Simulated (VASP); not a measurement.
# Mn (I-43m) in VASP: settings compared, part 2 of 2

VASP 6.6.1.

## (3) Single point, r2SCAN, collinear spin, ferrimagnetic start (14.15 Å³/atom)

This run uses another cell than the first one, of 14.15 Å³/atom.

Input file POSCAR:

```
Mn
1.0
   -4.6815620525      4.6815620525      4.6815620525
    4.6815620525     -4.6815620525      4.6815620525
    4.6815620525      4.6815620525     -4.6815620525
Mn
29
Direct
    0.0000000000      0.0000000000      0.0000000000
    0.3487312452      0.3487312452      0.3487312452
    0.0000000000      0.0000000000      0.6512687548
    0.0000000000      0.6512687548      0.0000000000
    0.6512687548      0.0000000000      0.0000000000
    0.1933164721      0.8073281624      0.8073281624
    0.0000000000      0.3859883097      0.1926718376
    0.0000000000      0.1926718376      0.3859883097
    0.8066835279      0.6140116903      0.6140116903
    0.8073281624      0.1933164721      0.8073281624
    0.3859883097      0.0000000000      0.1926718376
    0.6140116903      0.8066835279      0.6140116903
    0.1926718376      0.0000000000      0.3859883097
    0.8073281624      0.8073281624      0.1933164721
    0.6140116903      0.6140116903      0.8066835279
    0.3859883097      0.1926718376      0.0000000000
    0.1926718376      0.3859883097      0.0000000000
    0.7164200345      0.3161587792      0.3161587792
    0.0000000000      0.4002612553      0.6838412208
    0.0000000000      0.6838412208      0.4002612553
    0.2835799655      0.5997387447      0.5997387447
    0.3161587792      0.7164200345      0.3161587792
    0.4002612553      0.0000000000      0.6838412208
    0.5997387447      0.2835799655      0.5997387447
    0.6838412208      0.0000000000      0.4002612553
    0.3161587792      0.3161587792      0.7164200345
    0.5997387447      0.5997387447      0.2835799655
    0.4002612553      0.6838412208      0.0000000000
    0.6838412208      0.4002612553      0.0000000000
```

Input file INCAR.step1:

```
SYSTEM = Mn
PREC = Accurate
ENCUT = 520
ISMEAR = 0
SIGMA = 0.05
LREAL = Auto
LASPH = .True.
NELM = 150
ISPIN = 2
MAGMOM = 4.48 4.18 4.18 4.18 4.18 -2.96 -2.96 -2.96 -2.96 -2.96 -2.96 -2.96 -2.96 -2.96 -2.96 -2.96 -2.96 3.64 3.64 3.64 3.64 3.64 3.64 3.64 3.64 3.64 3.64 3.64 3.64
LMAXMIX = 4
NBANDS = 212
GGA = PE
ALGO = Normal
EDIFF = 1E-4
LWAVE = .True.
LCHARG = .False.
LUSENCCL = .False.
```

Input file INCAR.step2:

```
SYSTEM = Mn
PREC = Accurate
ENCUT = 520
EDIFF = 1E-6
ISMEAR = 0
SIGMA = 0.05
LREAL = Auto
LASPH = .True.
NELM = 150
ALGO = Normal
ISIF = 2
LWAVE = .False.
LCHARG = .True.
ISPIN = 2
MAGMOM = 4.48 4.18 4.18 4.18 4.18 -2.96 -2.96 -2.96 -2.96 -2.96 -2.96 -2.96 -2.96 -2.96 -2.96 -2.96 -2.96 3.64 3.64 3.64 3.64 3.64 3.64 3.64 3.64 3.64 3.64 3.64 3.64
LORBIT = 11
LMAXMIX = 4
METAGGA = R2SCAN
LMIXTAU = .True.
LELF = .True.
LVHAR = .True.
NBANDS = 212
ISTART = 1
LUSENCCL = .False.
```

Input file KPOINTS:

```
Automatic mesh
0
Gamma
  4 4 4
  0 0 0
```

Potentials or basis: VASP PAW PBE potentials, release 64 (Mn_pv).

Launch:

```
$ cat potpaw_PBE.64/Mn_pv/POTCAR > POTCAR
$ cp INCAR.step1 INCAR
$ mpirun -np 1 vasp_std > vasp.out
$ cp INCAR.step2 INCAR
$ mpirun -np 1 vasp_std > vasp.out
```

OUTCAR:

```text
SYSTEM = Mn
   PREC = Accurate
   ENCUT = 520
   EDIFF = 1E-6
   ISMEAR = 0
   LREAL = Auto
   LASPH = .True.
   NELM = 150
   ISIF = 2
   ISPIN = 2
   LORBIT = 11
   METAGGA = R2SCAN
   ISTART = 1

 ion  position               nearest neighbor table
   1  0.000  0.000  0.000-   2 2.83   3 2.83   4 2.83   5 2.83   9 3.00  12 3.00  15 3.00  11 3.00
                             8 3.00  13 3.00   7 3.00  16 3.00  17 3.00  10 3.00   6 3.00  14 3.00
   2  0.349  0.349  0.349-  21 2.69  24 2.69  27 2.69   1 2.83  13 2.85  16 2.85  17 2.85   7 2.85
                             8 2.85  11 2.85  15 3.05  12 3.05   9 3.05  18 3.17  26 3.17  22 3.17
   3  0.000  0.000  0.651-  20 2.69  25 2.69  26 2.69   1 2.83  17 2.85  16 2.85  12 2.85   9 2.85
                             6 2.85  10 2.85  14 3.05   8 3.05  13 3.05  27 3.17  23 3.17  19 3.17
   4  0.000  0.651  0.000-  19 2.69  29 2.69  22 2.69   1 2.83  13 2.85  11 2.85  15 2.85   9 2.85
                             6 2.85  14 2.85  10 3.05  17 3.05   7 3.05  24 3.17  28 3.17  20 3.17
[... 3595 lines left out ...]
     -1.32760      1.32760      5.07529         0.007566     -0.007566     -0.000560
 -----------------------------------------------------------------------------------
    total drift:                                0.000144      0.000144      0.000146

  FREE ENERGIE OF THE ION-ELECTRON SYSTEM (eV)
  ---------------------------------------------------
  free  energy   TOTEN  =      -426.4290339056 eV

  energy  without entropy=     -426.4027489813  energy(sigma->0) =     -426.41589144

 total charge

# of ion       s       p       d       tot
------------------------------------------
    1        0.321   6.248   4.811  11.380
    2        0.345   6.265   4.857  11.466
    3        0.345   6.265   4.857  11.466
    4        0.345   6.265   4.857  11.466
    5        0.345   6.265   4.857  11.466
    6        0.415   6.337   4.916  11.668
[... 21 lines left out ...]
   28        0.385   6.289   4.954  11.628
   29        0.385   6.289   4.954  11.628
--------------------------------------------------
tot         11.306 182.816 142.675 336.797

 magnetization (x)

# of ion       s       p       d       tot
------------------------------------------
    1        0.049   0.083   3.905   4.036
    2        0.043   0.069   3.746   3.859
    3        0.043   0.069   3.746   3.859
    4        0.043   0.069   3.746   3.859
    5        0.043   0.069   3.746   3.859
    6       -0.059  -0.095  -3.374  -3.527
[... 21 lines left out ...]
   28        0.022   0.025   3.406   3.453
   29        0.022   0.025   3.406   3.453
--------------------------------------------------
tot         -0.224  -0.470  19.276  18.582
```

It took 41 min on 1 × NVIDIA H100 80GB with 1 thread of AMD EPYC 7R13 (Zen 3), shared host; peak memory 2.2 GiB.

Results:

```
Free energy                                           : -426.4290 eV
Pressure                                              : 1.2 GPa
Largest force                                         : 0.044 eV/Å
Net moment                                            : 18.73 μB per cell
Site moments                                          : Mn +4.04, +3.86, -3.53, +3.45 (each value once) μB
Valence electrons inside the program's atomic spheres : Mn 11.38, 11.47, 11.67, 11.63 (each value once)
```

Forces in eV/Å, atoms in the order of the input:
```
Mn   0.000  0.000  0.000
Mn   0.011  0.011  0.011
Mn  -0.011 -0.011  0.011
Mn  -0.011  0.011 -0.011
Mn   0.011 -0.011 -0.011
Mn   0.035 -0.019 -0.019
Mn  -0.035  0.019 -0.019
Mn  -0.035 -0.019  0.019
Mn   0.035  0.019  0.019
Mn  -0.019  0.035 -0.019
Mn   0.019 -0.035 -0.019
Mn   0.019  0.035  0.019
Mn  -0.019 -0.035  0.019
Mn  -0.019 -0.019  0.035
Mn   0.019  0.019  0.035
Mn   0.019 -0.019 -0.035
Mn  -0.019  0.019 -0.035
Mn   0.001  0.008  0.008
Mn  -0.001 -0.008  0.008
Mn  -0.001  0.008 -0.008
Mn   0.001 -0.008 -0.008
Mn   0.008  0.001  0.008
Mn  -0.008 -0.001  0.008
Mn  -0.008  0.001 -0.008
Mn   0.008 -0.001 -0.008
Mn   0.008  0.008  0.001
Mn  -0.008 -0.008  0.001
Mn  -0.008  0.008 -0.001
Mn   0.008 -0.008 -0.001
```

Caveat: the PAW data sets were made with another functional, which shifts forces and pressure a little.

## (4) Single point, r2SCAN, collinear spin, ferrimagnetic start

This run uses another cell than the first one, of 14.34 Å³/atom.

Input file POSCAR:

```
Mn
1.0
   -4.7025178922      4.7025178922      4.7025178922
    4.7025178922     -4.7025178922      4.7025178922
    4.7025178922      4.7025178922     -4.7025178922
Mn
29
Direct
    0.0000000000      0.0000000000      0.0000000000
    0.3489122219      0.3489122219      0.3489122219
    0.0000000000      0.0000000000      0.6510877781
    0.0000000000      0.6510877781      0.0000000000
    0.6510877781      0.0000000000      0.0000000000
    0.1933496026      0.8073873271      0.8073873271
    0.0000000000      0.3859622755      0.1926126729
    0.0000000000      0.1926126729      0.3859622755
    0.8066503974      0.6140377245      0.6140377245
    0.8073873271      0.1933496026      0.8073873271
    0.3859622755      0.0000000000      0.1926126729
    0.6140377245      0.8066503974      0.6140377245
    0.1926126729      0.0000000000      0.3859622755
    0.8073873271      0.8073873271      0.1933496026
    0.6140377245      0.6140377245      0.8066503974
    0.3859622755      0.1926126729      0.0000000000
    0.1926126729      0.3859622755      0.0000000000
    0.7165918897      0.3162466375      0.3162466375
    0.0000000000      0.4003452522      0.6837533625
    0.0000000000      0.6837533625      0.4003452522
    0.2834081103      0.5996547478      0.5996547478
    0.3162466375      0.7165918897      0.3162466375
    0.4003452522      0.0000000000      0.6837533625
    0.5996547478      0.2834081103      0.5996547478
    0.6837533625      0.0000000000      0.4003452522
    0.3162466375      0.3162466375      0.7165918897
    0.5996547478      0.5996547478      0.2834081103
    0.4003452522      0.6837533625      0.0000000000
    0.6837533625      0.4003452522      0.0000000000
```

Input file INCAR.step1:

```
SYSTEM = Mn
  ALGO = Normal
  EDIFF = 1E-4
  ENCUT = 520
  GGA = PE
  ISMEAR = 0
  ISPIN = 2
  LASPH = .True.
  LCHARG = .False.
  LMAXMIX = 4
  LREAL = Auto
  LUSENCCL = .False.
  LWAVE = .True.
  MAGMOM = 4.55 4.28 4.28 4.28 4.28 -3.77 -3.77 -3.77 -3.77 -3.77 -3.77 -3.77 -3.77 -3.77 -3.77 -3.77 -3.77 3.73 3.73 3.73 3.73 3.73 3.73 3.73 3.73 3.73 3.73 3.73 3.73
  NBANDS = 212
  NELM = 150
  PREC = Accurate
  SIGMA = 0.05
```

Input file INCAR.step2:

```
SYSTEM = Mn
  ALGO = Normal
  EDIFF = 1E-6
  ENCUT = 520
  ISIF = 2
  ISMEAR = 0
  ISPIN = 2
  ISTART = 1
  LASPH = .True.
  LCHARG = .False.
  LMAXMIX = 4
  LMIXTAU = .True.
  LORBIT = 11
  LREAL = Auto
  LUSENCCL = .False.
  LWAVE = .False.
  MAGMOM = 4.55 4.28 4.28 4.28 4.28 -3.77 -3.77 -3.77 -3.77 -3.77 -3.77 -3.77 -3.77 -3.77 -3.77 -3.77 -3.77 3.73 3.73 3.73 3.73 3.73 3.73 3.73 3.73 3.73 3.73 3.73 3.73
  METAGGA = R2SCAN
  NBANDS = 212
  NELM = 150
  PREC = Accurate
  SIGMA = 0.05
```

Input file KPOINTS:

```
k-points
0
Gamma
  4 4 4
  0 0 0
```

Potentials or basis: VASP PAW PBE potentials, release 64 (Mn_pv).

Launch:

```
$ cat potpaw_PBE.64/Mn_pv/POTCAR > POTCAR
$ cp INCAR.step1 INCAR
$ mpirun -np 1 vasp_std > vasp.out
$ cp INCAR.step2 INCAR
$ mpirun -np 1 vasp_std > vasp.out
```

OUTCAR:

```text
SYSTEM = Mn
   EDIFF = 1E-6
   ENCUT = 520
   ISIF = 2
   ISMEAR = 0
   ISPIN = 2
   ISTART = 1
   LASPH = .True.
   LORBIT = 11
   LREAL = Auto
   METAGGA = R2SCAN
   NELM = 150
   PREC = Accurate

 ion  position               nearest neighbor table
   1  0.000  0.000  0.000-   2 2.84   3 2.84   4 2.84   5 2.84   6 3.01   7 3.01   8 3.01   9 3.01
                            10 3.01  11 3.01  12 3.01  13 3.01  14 3.01  15 3.01  16 3.01  17 3.01
   2  0.349  0.349  0.349-  21 2.70  24 2.70  27 2.70   1 2.84  13 2.86  16 2.86  17 2.86   7 2.86
                             8 2.86  11 2.86  15 3.06  12 3.06   9 3.06
   3  0.000  0.000  0.651-  20 2.70  25 2.70  26 2.70   1 2.84  12 2.86  16 2.86  17 2.86   6 2.86
                             9 2.86  10 2.86  14 3.06   8 3.06  13 3.06
   4  0.000  0.651  0.000-  22 2.70  19 2.70  29 2.70   1 2.84  13 2.86  14 2.86  15 2.86   6 2.86
                             9 2.86  11 2.86   7 3.06  10 3.06  17 3.06
   5  0.651  0.000  0.000-  18 2.70  23 2.70  28 2.70   1 2.84  12 2.86  14 2.86  15 2.86   7 2.86
                             8 2.86  10 2.86  11 3.06   6 3.06  16 3.06
   6  0.193  0.807  0.807-  21 2.45  11 2.56  16 2.56   9 2.57  23 2.60  28 2.60  20 2.78  19 2.78
                             3 2.86   4 2.86   1 3.01   5 3.06
   7  0.000  0.386  0.193-  20 2.45  17 2.56  10 2.56   8 2.57  22 2.60  29 2.60  21 2.78  18 2.78
                             2 2.86   5 2.86   1 3.01   4 3.06
   8  0.000  0.193  0.386-  19 2.45  13 2.56  14 2.56   7 2.57  25 2.60  26 2.60  21 2.78  18 2.78
                             2 2.86   5 2.86   1 3.01   3 3.06
[... 3557 lines left out ...]

 POSITION                                       TOTAL-FORCE (eV/Angst)
 -----------------------------------------------------------------------------------
      0.00000      0.00000      0.00000         0.000000      0.000000      0.000000
      1.64077      1.64077      1.64077         0.015816      0.015816      0.015816
      3.06175      3.06175     -3.06175        -0.015816     -0.015816      0.015816
      3.06175     -3.06175      3.06175        -0.015816      0.015816     -0.015816
     -3.06175      3.06175      3.06175         0.015816     -0.015816     -0.015816
      6.68428      0.90923      0.90923         0.019368     -0.022291     -0.022291
[... 21 lines left out ...]
      1.33273     -1.33273      5.09799         0.002439     -0.002439      0.001611
     -1.33273      1.33273      5.09799        -0.002439      0.002439      0.001611
 -----------------------------------------------------------------------------------
    total drift:                                0.000029      0.000029      0.000032

  FREE ENERGIE OF THE ION-ELECTRON SYSTEM (eV)
  ---------------------------------------------------
  free  energy   TOTEN  =      -426.4534214302 eV

  energy  without entropy=     -426.4294116032  energy(sigma->0) =     -426.44141652

 total charge

# of ion       s       p       d       tot
------------------------------------------
    1        0.318   6.244   4.807  11.369
    2        0.342   6.260   4.851  11.453
    3        0.342   6.260   4.851  11.453
    4        0.342   6.260   4.851  11.453
    5        0.342   6.260   4.851  11.453
    6        0.412   6.331   4.908  11.650
[... 21 lines left out ...]
   28        0.381   6.284   4.947  11.612
   29        0.381   6.284   4.947  11.612
--------------------------------------------------
tot         11.202 182.662 142.467 336.331

 magnetization (x)

# of ion       s       p       d       tot
------------------------------------------
    1        0.049   0.082   3.924   4.056
    2        0.044   0.069   3.770   3.884
    3        0.044   0.069   3.770   3.884
    4        0.044   0.069   3.770   3.884
    5        0.044   0.069   3.770   3.884
    6       -0.060  -0.095  -3.411  -3.566
[... 21 lines left out ...]
   28        0.022   0.025   3.439   3.487
   29        0.022   0.025   3.439   3.487
--------------------------------------------------
tot         -0.223  -0.476  19.341  18.642
```

OUTCAR.step1:

```text
SYSTEM = Mn
   EDIFF = 1E-4
   ENCUT = 520
   GGA = PE
   ISMEAR = 0
   ISPIN = 2
[... 3586 lines left out ...]
     -3.06175      3.06175      3.06175        -0.090367      0.090367      0.090367
      6.68428      0.90923      0.90923        -0.194030     -0.160875     -0.160875
[... 21 lines left out ...]
      1.33273     -1.33273      5.09799         0.096513     -0.096513     -0.328471
     -1.33273      1.33273      5.09799        -0.096513      0.096513     -0.328471
 -----------------------------------------------------------------------------------
    total drift:                                0.000004      0.000004      0.000008

  FREE ENERGIE OF THE ION-ELECTRON SYSTEM (eV)
  ---------------------------------------------------
  free  energy   TOTEN  =      -252.3142198703 eV

  energy  without entropy=     -252.2672499007  energy(sigma->0) =     -252.29073489
```

Wall time 38 min (1 × NVIDIA H100 80GB with 1 thread of AMD EPYC 7R13 (Zen 3), shared host); peak memory 2.2 GiB.

Results:

```yaml
Free_energy: -426.4534 eV
Pressure: 0.3 GPa
Largest_force: 0.037 eV/Å
Net_moment: 18.78 μB per cell
Site_moments: Mn +4.06, +3.88, -3.57, +3.49 (each value once) μB
Valence_electrons_inside_the_program's_atomic_spheres: Mn 11.37, 11.45, 11.65, 11.61 (each value once)
```

Forces on the atoms (eV/Å):
```
Mn   0.000  0.000  0.000
Mn   0.016  0.016  0.016
Mn  -0.016 -0.016  0.016
Mn  -0.016  0.016 -0.016
Mn   0.016 -0.016 -0.016
Mn   0.019 -0.022 -0.022
Mn  -0.019  0.022 -0.022
Mn  -0.019 -0.022  0.022
Mn   0.019  0.022  0.022
Mn  -0.022  0.019 -0.022
Mn   0.022 -0.019 -0.022
Mn   0.022  0.019  0.022
Mn  -0.022 -0.019  0.022
Mn  -0.022 -0.022  0.019
Mn   0.022  0.022  0.019
Mn   0.022 -0.022 -0.019
Mn  -0.022  0.022 -0.019
Mn  -0.002 -0.002 -0.002
Mn   0.002  0.002 -0.002
Mn   0.002 -0.002  0.002
Mn  -0.002  0.002  0.002
Mn  -0.002 -0.002 -0.002
Mn   0.002  0.002 -0.002
Mn   0.002 -0.002  0.002
Mn  -0.002  0.002  0.002
Mn  -0.002 -0.002 -0.002
Mn   0.002  0.002 -0.002
Mn   0.002 -0.002  0.002
Mn  -0.002  0.002  0.002
```

Levels at points of the mesh, in eV from the Fermi level:
Spin up:
```csv
k point,band 196,band 197,band 198,band 199,band 200,band 201
"(0.00, 0.00, 0.00)",0.18,0.18,0.18,0.20,0.21,0.21
"(0.50, 0.00, 0.00)",-0.65,-0.35,-0.02,-0.01,0.10,0.16
"(0.50, 0.50, 0.50)",-0.58,-0.58,-0.58,-0.11,0.15,0.15
```
Spin down:
```
           k point  band 176  band 177  band 178  band 179  band 180  band 181  band 182  band 183
(0.00, 0.00, 0.00)     -0.14     -0.14     -0.14     -0.05     -0.05     -0.05      0.22      0.36
(0.50, 0.00, 0.00)     -0.44     -0.23     -0.17     -0.01      0.04      0.05      0.19      0.24
(0.50, 0.50, 0.50)     -0.61     -0.60     -0.60     -0.60      0.11      0.11      0.11      0.30
```

Caveat: the PAW data sets were made with another functional, which shifts forces and pressure a little.
